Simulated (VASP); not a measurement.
# InPN in VASP: notebook

The runs below take InPN through single point, with PBE+D3(BJ).

Everything below comes from runs of VASP 6.6.1. Logs are shortened: lines on timing, memory, paths and dates and some standing lists are left out, and cuts for length are marked.

**1. The cell of the first run**

The cell holds a slab with vacuum, 6 atoms: a = 4.168 Å, b = 4.168 Å, c = 22.756 Å, α = 90.00°, β = 90.00°, γ = 120.00°.

**2. Single point, PBE+D3(BJ)**

Contents of INCAR:

```
PREC     = Accurate       # precision mode
ENCUT    = 520            # plane-wave cutoff, eV
EDIFF    = 1E-6           # SCF threshold, eV
ISMEAR   = 0              # smearing method
SIGMA    = 0.05           # smearing width, eV
LREAL    = False          # projectors in reciprocal space
LASPH    = True           # aspherical terms in the spheres
NELM     = 120            # most SCF steps
ALGO     = Normal         # electronic algorithm
ISIF     = 2              # what is computed and relaxed
LWAVE    = False          # write WAVECAR
LCHARG   = True           # write CHGCAR
LDIPOL   = True         
IDIPOL   = 3            
DIPOL    = 0.5 0.5 0.353
GGA      = PE             # functional
IVDW     = 12             # dispersion correction
LELF     = True           # ELF
LVHAR    = True         
LVACPOTAV= True         
NBANDS   = 32             # bands
GGA_COMPAT= False        
NELMDL   = -8
```

Contents of KPOINTS:

```
regular mesh
0
Gamma
  9 9 1
```

Contents of POSCAR:

```
InPN
1.0
    4.1676117152      0.0000000000      0.0000000000
   -2.0838058576      3.6092576185      0.0000000000
    0.0000000000      0.0000000000     22.7556022566
P In N
2 2 2
Direct
    0.0000000000      0.0000000000      0.1757808892
    0.3333333333      0.6666666667      0.3347508268
    0.3333333333      0.6666666667      0.2131655372
    0.6666666667      0.3333333333      0.3627942765
    1.3333333333      0.5555555556      0.4902354212
    1.3333333333      0.5555555556      0.5385751657
```

Potentials or basis: VASP PAW PBE potentials, release 64 (P, In_d, N).

Command:

```bash
$ cat potpaw_PBE.64/P/POTCAR potpaw_PBE.64/In_d/POTCAR potpaw_PBE.64/N/POTCAR > POTCAR
$ mpirun -np 1 vasp_std > vasp.out
```

OUTCAR:

```text
PREC = Accurate
   ENCUT = 520
   EDIFF = 1E-6
   ISMEAR = 0
   LREAL = False
   LASPH = True
   NELM = 120
   ISIF = 2
   GGA = PE
   IVDW = 12
   NELMDL = -8
 IVDW          = 12

 ion  position               nearest neighbor table
   1  0.000  0.000  0.176-   3 2.55   3 2.55   3 2.55
   2  0.333  0.667  0.335-   4 2.49   4 2.49   4 2.49   3 2.77
   3  0.333  0.667  0.213-   1 2.55   1 2.55   1 2.55   2 2.77
   4  0.667  0.333  0.363-   2 2.49   2 2.49   2 2.49
   5  0.333  0.556  0.490-   6 1.10
   6  0.333  0.556  0.539-   5 1.10

  LATTYP: Found a hexagonal cell.
 ALAT       =     4.1676117152
 C/A-ratio  =     5.4601061259

  Lattice vectors:

 A1 = (   4.1676117152,   0.0000000000,   0.0000000000)
 A2 = (  -2.0838058576,   3.6092576185,   0.0000000000)
 A3 = (   0.0000000000,   0.0000000000,  22.7556022566)

Analysis of symmetry for initial positions (statically):
=====================================================================
 Subroutine PRICEL returns:
 Original cell was already a primitive cell.

 Routine SETGRP: Setting up the symmetry group for a
 hexagonal supercell.

 Subroutine GETGRP returns: Found  1 space group operations
 (whereof  1 operations were pure point group operations)
 out of a pool of 24 trial point group operations.

The static configuration has the point symmetry C_1 .

Analysis of symmetry for dynamics (positions and initial velocities):
=====================================================================
 Subroutine PRICEL returns:
 Original cell was already a primitive cell.

 Routine SETGRP: Setting up the symmetry group for a
 hexagonal supercell.

 Subroutine GETGRP returns: Found  1 space group operations
 (whereof  1 operations were pure point group operations)
 out of a pool of 24 trial point group operations.

The dynamic configuration has the point symmetry C_1 .

 Subroutine INISYM returns: Found  1 space group operations
 (whereof  1 operations are pure point group operations),
 and found     1 'primitive' translations

----------------------------------------------------------------------------------------

                                     Primitive cell

  volume of cell :     342.2894

  direct lattice vectors                    reciprocal lattice vectors
     4.167611715  0.000000000  0.000000000     0.239945578  0.138532644  0.000000000
    -2.083805858  3.609257619  0.000000000     0.000000000  0.277065288  0.000000000
     0.000000000  0.000000000 22.755602257     0.000000000  0.000000000  0.043945222

  length of vectors
     4.167611715  4.167611715 22.755602257     0.277065288  0.277065288  0.043945222

  position of ions in fractional coordinates (direct lattice)
     0.000000000  0.000000000  0.175780889
     0.333333333  0.666666667  0.334750827
     0.333333333  0.666666667  0.213165537
     0.666666667  0.333333333  0.362794276
     0.333333333  0.555555556  0.490235421
     0.333333333  0.555555556  0.538575166

  ion indices of the primitive-cell ions
   primitive index   ion index
                 1           1
                 2           2
                 3           3
                 4           4
                 5           5
                 6           6

----------------------------------------------------------------------------------------

 KPOINTS: regular mesh

Automatic generation of k-mesh.
 Grid dimensions read from file:
 generate k-points for:    9    9    1

 Generating k-lattice:

  Cartesian coordinates                     Fractional coordinates (reciprocal lattice)
     0.026660620  0.015392516  0.000000000     0.111111111  0.000000000  0.000000000
     0.000000000  0.030785032  0.000000000     0.000000000  0.111111111  0.000000000
     0.000000000  0.000000000  0.043945222     0.000000000  0.000000000  1.000000000

  Length of vectors
     0.030785032  0.030785032  0.043945222

  Shift w.r.t. Gamma in fractional coordinates (k-lattice)
     0.000000000  0.000000000  0.000000000

 Subroutine IBZKPT returns following result:
 ===========================================

 Found     41 irreducible k-points:

 Following reciprocal coordinates:
            Coordinates               Weight
  0.000000  0.000000  0.000000      1.000000
  0.111111  0.000000  0.000000      2.000000
  0.000000  0.111111  0.000000      2.000000
 -0.111111  0.111111  0.000000      2.000000
  0.222222 -0.000000  0.000000      2.000000
  0.000000  0.222222  0.000000      2.000000
[... 16 lines left out ...]
  0.333333  0.111111  0.000000      2.000000
 -0.111111  0.444444  0.000000      2.000000
 [... further k-points ...]
   k-points           NKPTS =     41   k-points in BZ     NKDIM =     41   number of bands    NBANDS=     32
   number of dos      NEDOS =    301   number of ions     NIONS =      6
   total plane-waves  NPLWV = 184320
   dimension x,y,z NGX =    32 NGY =   32 NGZ =  180
   dimension x,y,z NGXF=    64 NGYF=   64 NGZF=  360
   ions per type =               2   2   2
   NGX,Y,Z   is equivalent  to a cutoff of  12.76, 12.76, 13.15 a.u.
   NGXF,Y,Z  is equivalent  to a cutoff of  25.53, 25.53, 26.30 a.u.
 SYSTEM =  unknown system
   PREC   = accura    normal or accurate (medium, high low for compatibility)
   ISTART =      0    job   : 0-new  1-cont  2-samecut
   ICHARG =      2    charge: 1-file 2-atom 10-const
   ISPIN  =      1    spin polarized calculation?
   LNONCOLLINEAR =      F non collinear calculations
   LSORBIT =      F    spin-orbit coupling
   LASPH  =      T    aspherical Exc in radial PAW
   ENCUT  =  520.0 eV  38.22 Ry    6.18 a.u.   7.75  7.75 42.31*2*pi/ulx,y,z
   NELM   =    120;   NELMIN=  2; NELMDL= -8     # of ELM steps
   EDIFF  = 0.1E-05   stopping-criterion for ELM
   LREAL  =      F    real-space projection
   EDIFFG = 0.1E-04   stopping-criterion for IOM
   NSW    =      0    number of steps for IOM
   IBRION =     -1    ionic relax: 0-MD 1-quasi-New 2-CG
   NFREE  =      0    steps in history (QN), initial steepest desc. (CG)
   ISIF   =      2    stress and relaxation
   ISYM   =      2    0-nonsym 1-usesym 2-fastsym
   POTIM  = 0.5000    time-step for ionic-motion
   TEBEG  =    0.0;   TEEND  =   0.0 temperature during run
   PSTRESS=    0.0 pullay stress
   NELECT =      46.0000    total number of electrons
   NUPDOWN=      -1.0000    fix difference up-down
   EMIN   =  10.00;   EMAX   =-10.00  energy-range for DOS
   EFERMI =   0.00;   METHOD = LEGACY
   ISMEAR =     0;   SIGMA  =   0.05  broadening in eV -4-tet -1-fermi 0-gaus
   EFERMI_NEDOS =   21; number of points for ismear=-14 and -15
   IALGO  =     38    algorithm
   IMIX   =      4    mixing-type and parameters
     AMIX     =   0.40;   BMIX     =  1.00
     AMIX_MAG =   1.60;   BMIX_MAG =  1.00
  volume/ion in A,a.u.               =      57.05       384.98
  Fermi-wavevector in a.u.,A,eV,Ry     =   0.838551  1.584632  9.567185  0.703168
  Thomas-Fermi vector in A             =   1.952624
   LORBIT       =      0    0 simple, 1 ext, 2 COOP (PROOUT), +10 PAW based schemes
   GGA     = PE    functional components
   LHFCALC =     F    Hartree Fock is set to
   AEXX    =    0.0000 exact exchange contribution
   IVDW    =    12    specifies the selected vdW correction
   LEPSILON=     F    determine dielectric tensor
   LRPA    =     F    only Hartree local field effects (RPA)
 non-spin polarized calculation
 Gauss-broadening in eV      SIGMA  =   0.05
  energy-cutoff  :      520.00
  volume of cell :      342.29
 maximum number of plane-waves:      9270
   NGX = 15   NGY = 15   NGZ = 85

 dipolmoment           0.000000      0.000000      0.065460 electrons x Angstroem

 number of electron      45.9999996 magnetization

 dipolmoment           0.000000      0.000000     -0.190263 electrons x Angstroem

 Free energy of the ion-electron system (eV)
  ---------------------------------------------------
  ext. energy  EPLUGINS =         0.00000000
  ---------------------------------------------------
  free energy    TOTEN  =       -31.77675956 eV

  energy without entropy =      -31.77480683  energy(sigma->0) =      -31.77578320

 E-fermi :  -0.8686     XC(G=0):  -4.1896

 val. band max:       -0.8734451950   @ k =   0.3333   0.3333   0.0000
 cond. band min:      -0.8375731508   @ k =   0.4444   0.3333   0.0000
 fundamental gap:      0.0358720442
 Fermi energy:        -0.8685720288

 k-point     1 :       0.0000    0.0000    0.0000
  band No.  band energies     occupation
      1     -26.1852      2.00000
      2     -16.3770      2.00000
      3     -16.2680      2.00000
      4     -16.2664      2.00000
      5     -16.1572      2.00000
      6     -16.1558      2.00000
[... 24 lines left out ...]
     31       2.6174      0.00000
     32       3.1407      0.00000

 k-point     2 :       0.1111    0.0000    0.0000
  band No.  band energies     occupation
      1     -26.1836      2.00000
      2     -16.3764      2.00000
      3     -16.2700      2.00000
      4     -16.2613      2.00000
      5     -16.1588      2.00000
      6     -16.1533      2.00000
[... 24 lines left out ...]
     31       2.9777      0.00000
     32       3.2650      0.00000

 k-point     3 :       0.0000    0.1111    0.0000
  band No.  band energies     occupation
      1     -26.1836      2.00000
      2     -16.3764      2.00000
      3     -16.2701      2.00000
      4     -16.2612      2.00000
      5     -16.1587      2.00000
      6     -16.1535      2.00000
[... 24 lines left out ...]
     31       2.9843      0.00000
     32       3.2671      0.00000

 k-point     4 :      -0.1111    0.1111    0.0000
  band No.  band energies     occupation
      1     -26.1836      2.00000
      2     -16.3763      2.00000
      3     -16.2690      2.00000
      4     -16.2625      2.00000
      5     -16.1597      2.00000
      6     -16.1524      2.00000
[... 654 lines left out ...]
     31       3.3374      0.00000
     32       3.9983      0.00000

 k-point    23 :       0.3333    0.1111    0.0000
  band No.  band energies     occupation
      1     -26.1726      2.00000
      2     -16.4026      2.00000
      3     -16.2572      2.00000
      4     -16.2381      2.00000
      5     -16.1705      2.00000
      6     -16.1207      2.00000
[... 24 lines left out ...]
     31       3.9871      0.00000
     32       4.4639      0.00000

 k-point    24 :      -0.1111    0.4444    0.0000
  band No.  band energies     occupation
      1     -26.1726      2.00000
      2     -16.4025      2.00000
      3     -16.2569      2.00000
      4     -16.2385      2.00000
      5     -16.1707      2.00000
      6     -16.1203      2.00000
[... 24 lines left out ...]
     31       3.9133      0.00000
     32       4.4087      0.00000

 [... further k-points ...]

------------------------ aborting loop because EDIFF is reached ----------------------------------------

 Edisp (eV)   -0.96597

 E8    (eV) :    -0.4241

  FORCE on cell =-STRESS in cart. coord.  units (eV):
  Direction    XX          YY          ZZ          XY          YZ          ZX
  --------------------------------------------------------------------------------------
  -------------------------------------------------------------------------------------
  Total      -0.11295    -0.18181     2.68496    -0.02092    -0.11478     0.03991
  in kB      -0.52868    -0.85103    12.56767    -0.09790    -0.53726     0.18681
  external pressure =        3.73 kB  Pullay stress =        0.00 kB

 VOLUME and BASIS-vectors are now :
 -----------------------------------------------------------------------------
  energy-cutoff  :      520.00
  volume of cell :      342.29
      direct lattice vectors                 reciprocal lattice vectors
     4.167611715  0.000000000  0.000000000     0.239945578  0.138532644  0.000000000
    -2.083805858  3.609257619  0.000000000     0.000000000  0.277065288  0.000000000
     0.000000000  0.000000000 22.755602257     0.000000000  0.000000000  0.043945222

 POSITION                                       TOTAL-FORCE (eV/Angst)
 -----------------------------------------------------------------------------------
      0.00000      0.00000      4.00000        -0.008868      0.014409      0.529172
     -0.00000      2.40617      7.61746        -0.004820      0.015482     -0.219571
     -0.00000      2.40617      4.85071         0.002817     -0.005711     -0.473599
      2.08381      1.20309      8.25560         0.007832      0.003097     -0.022182
      0.23153      2.00514     11.15560         0.003192     -0.042028     -2.323230
      0.23153      2.00514     12.25560        -0.000152      0.014751      2.509410
 -----------------------------------------------------------------------------------
    total drift:                                0.000030     -0.000063      0.000918

  FREE ENERGIE OF THE ION-ELECTRON SYSTEM (eV)
  ---------------------------------------------------
  free  energy   TOTEN  =       -32.7427339445 eV

  energy  without entropy=      -32.7407812212  energy(sigma->0) =      -32.74175758

 vacuum level on the upper side and lower side of the slab         2.578         4.867
```

Run time: 26 min. Hardware: 1 thread of Oxide Virtual Turin-like, shared host; peak memory 0.66 GiB.

What came out:

```
Free energy                : -32.7427 eV
Largest force              : 2.509 eV/Å
Band gap on the k mesh     : zero (bands 23 and 24 overlap by 0.07 eV)
Dispersion energy per atom : -0.161 eV
```

Forces in eV/Å, atoms in the order of the input:
```
P   -0.009  0.014  0.529
P   -0.005  0.015 -0.220
In   0.003 -0.006 -0.474
In   0.008  0.003 -0.022
N    0.003 -0.042 -2.323
N    0.000  0.015  2.509
```

Caveat: the standard files for N, O and F lose accuracy on very short bonds; spin-orbit coupling is left out, which moves the levels of the heavy elements.

**3. Single point, PBE+D3(BJ)**

Contents of INCAR:

```
  ALGO = Normal
  DIPOL = 0.5 0.5 0.353
  EDIFF = 1E-6
  ENCUT = 520
  GGA = PE
  GGA_COMPAT = False
  IDIPOL = 3
  ISIF = 2
  ISMEAR = 0
  IVDW = 12
  LASPH = True
  LCHARG = False
  LDIPOL = True
  LREAL = False
  LWAVE = False
  NBANDS = 32
  NELM = 120
  NELMDL = -8
  PREC = Accurate
  SIGMA = 0.05
```

Contents of KPOINTS:

```
k-points
0
Gamma
  9 9 1
```

Edit POSCAR of step 2 so:

```diff
@@ -12,3 +12,3 @@
     0.6666666667      0.3333333333      0.3627942765
-    1.3333333333      0.5555555556      0.4902354212
-    1.3333333333      0.5555555556      0.5385751657
+    0.8888888889      1.2222222222      0.4902354212
+    0.8888888889      1.2222222222      0.5385751657
```

Potentials or basis: VASP PAW PBE potentials, release 64 (P, In_d, N).

Command:

```bash
$ cat potpaw_PBE.64/P/POTCAR potpaw_PBE.64/In_d/POTCAR potpaw_PBE.64/N/POTCAR > POTCAR
$ mpirun -np 1 vasp_std > vasp.out
```

It took 30 min on 1 thread of Oxide Virtual Turin-like, shared host; peak memory 0.69 GiB.

Results (log left out):

```yaml
Free_energy: -32.7866 eV
Largest_force: 2.577 eV/Å
Band_gap_on_the_k_mesh: zero (bands 23 and 24 overlap by 0.07 eV)
Dispersion_energy_per_atom: -0.161 eV
```

Forces in eV/Å, atoms in the order of the input:
```
P    0.012  0.003  0.543
P   -0.006  0.018 -0.035
In  -0.003 -0.002 -0.542
In  -0.052  0.024 -0.045
N    0.088 -0.072 -2.499
N   -0.039  0.029  2.577
```

Levels at points of the mesh, in eV from the Fermi level:
```
           k point  band 19  band 20  band 21  band 22  band 23  band 24  band 25  band 26  band 27  band 28
(0.00, 0.00, 0.00)    -1.83    -1.82    -1.78     0.07     0.07     0.07     1.15     1.19     1.47     2.39
```

Caveat: the standard files for N, O and F lose accuracy on very short bonds; spin-orbit coupling is left out, which moves the levels of the heavy elements.

**4. Single point, PBE+D3(BJ)**

Contents of INCAR:

```
ALGO = Normal ; DIPOL = 0.5 0.5 0.353
EDIFF = 1E-6 ; ENCUT = 520
GGA = PE ; GGA_COMPAT = False
IDIPOL = 3 ; ISIF = 2
ISMEAR = 0 ; IVDW = 12
LASPH = True ; LCHARG = False
LDIPOL = True ; LREAL = False
LWAVE = False ; NBANDS = 32
NELM = 120 ; NELMDL = -8
PREC = Accurate ; SIGMA = 0.05
```

KPOINTS is that of step 3.

Edit POSCAR of step 3 so:

```diff
@@ -12,3 +12,3 @@
     0.6666666667      0.3333333333      0.3627942765
-    0.8888888889      1.2222222222      0.4902354212
-    0.8888888889      1.2222222222      0.5385751657
+    1.5555555556      0.5555555556      0.4902354212
+    1.5555555556      0.5555555556      0.5385751657
```

Command:

```bash
$ cat potpaw_PBE.64/P/POTCAR potpaw_PBE.64/In_d/POTCAR potpaw_PBE.64/N/POTCAR > POTCAR
$ mpirun -np 1 vasp_std > vasp.out
```

Wall time 27 min (1 thread of Oxide Virtual Turin-like, shared host); peak memory 0.68 GiB.

Results (log left out):

- Free energy: -32.7516 eV
- Largest force: 2.572 eV/Å
- Band gap on the k mesh: zero (bands 23 and 24 overlap by 0.05 eV)
- Dispersion energy per atom: -0.161 eV

Forces in eV/Å, atoms in the order of the input:
```
P   -0.028  0.013  0.541
P   -0.022  0.000 -0.094
In   0.009 -0.003 -0.524
In   0.026 -0.039 -0.085
N    0.015  0.056 -2.411
N    0.000 -0.027  2.572
```

Levels at points of the mesh, in eV from the Fermi level:
| k point | band 19 | band 20 | band 21 | band 22 | band 23 | band 24 | band 25 | band 26 | band 27 | band 28 |
| --- | --- | --- | --- | --- | --- | --- | --- | --- | --- | --- |
| (0.00, 0.00, 0.00) | -1.84 | -1.82 | -1.78 | 0.04 | 0.06 | 0.06 | 1.09 | 1.11 | 1.46 | 2.35 |

Caveat: the standard files for N, O and F lose accuracy on very short bonds; spin-orbit coupling is left out, which moves the levels of the heavy elements.

**5. Summary**

| cell | gap on the mesh (eV) | largest force (eV/Å) |
| --- | --- | --- |
| as given, atomic positions A | none | 2.51 |
| as given, atomic positions B | none | 2.58 |
| as given, atomic positions C | none | 2.57 |

Alike in all rows: task single point; level PBE+D3(BJ); potentials or basis VASP PAW PBE potentials, release 64 (P, In_d, N); no spin polarisation; k mesh 9 × 9 × 1; cutoff (eV) 520; smearing gaussian 0.05 eV.

Caveats: the standard files for N, O and F lose accuracy on very short bonds; spin-orbit coupling is left out, which moves the levels of the heavy elements.

Total energies depend on the potentials used, so only differences within one code and one set of settings carry meaning.

The gap in the log of VASP goes by the Fermi energy; the results here count the filled bands.